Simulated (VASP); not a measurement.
Wanted: the native input for a VASP 6.6.1 run.

```
Task                   : single point
Functional             : PBE
Potentials or basis    : VASP PAW PBE potentials, release 64 (Hf_pv, Mo_sv, As)
Cutoff                 : 500 eV
k mesh                 : 4 × 4 × 4
Occupations            : gaussian, width 0.2 eV
Spin                   : no spin polarisation
Dipole correction      : no
Further INCAR settings : ALGO = Normal; EDIFF = 1e-06; NBANDS = 38
```

The structure of HfMo2As4 lies in POSCAR:

```
HfMo2As4
1.0
    2.2948977858     -7.0127341433      0.0000000000
    2.2948977858      7.0127341433      0.0000000000
    0.0000000000      0.0000000000      4.4924621624
Hf Mo As
1 2 4
Direct
    0.0000000000      0.0000000000      0.0000000000
    0.5810346483      0.4189653517      0.5000000000
    0.4189653517      0.5810346483      0.5000000000
    0.1463628342      0.8536371658      0.5000000000
    0.3430787699      0.6569212301      0.0000000000
    0.8536371658      0.1463628342      0.5000000000
    0.6569212301      0.3430787699      0.0000000000
```

The cell was generated, and may not be a known phase.

One way to write it, as run:

INCAR

```
  ALGO = Normal
  EDIFF = 1E-6
  ENCUT = 500
  GGA = PE
  GGA_COMPAT = F
  ISIF = 2
  ISMEAR = 0
  LASPH = T
  LCHARG = T
  LELF = T
  LREAL = F
  LVHAR = T
  LWAVE = F
  NBANDS = 38
  NELM = 120
  PREC = Accurate
  SIGMA = 0.2
```

KPOINTS

```
k-points
0
Gamma
  4 4 4
```

Potentials or basis: VASP PAW PBE potentials, release 64 (Hf_pv, Mo_sv, As).

Launch:

```sh
$ cat potpaw_PBE.64/Hf_pv/POTCAR potpaw_PBE.64/Mo_sv/POTCAR potpaw_PBE.64/As/POTCAR > POTCAR
$ mpirun -np 1 vasp_std > vasp.out
```

Results of the run:

| Quantity | Value |
| --- | --- |
| Pressure | 0.3 GPa |
| Largest force | 0.160 eV/Å |
| Band gap on the k mesh | zero (bands 29 and 30 overlap by 0.37 eV) |

Caveat: the k points lie up to 0.36 Å⁻¹ apart; spin-orbit coupling is left out, which moves the levels of the heavy elements.

It took 3.4 min on 1 thread of Intel Xeon 8481C, on a shared host, peak memory 0.37 GiB.
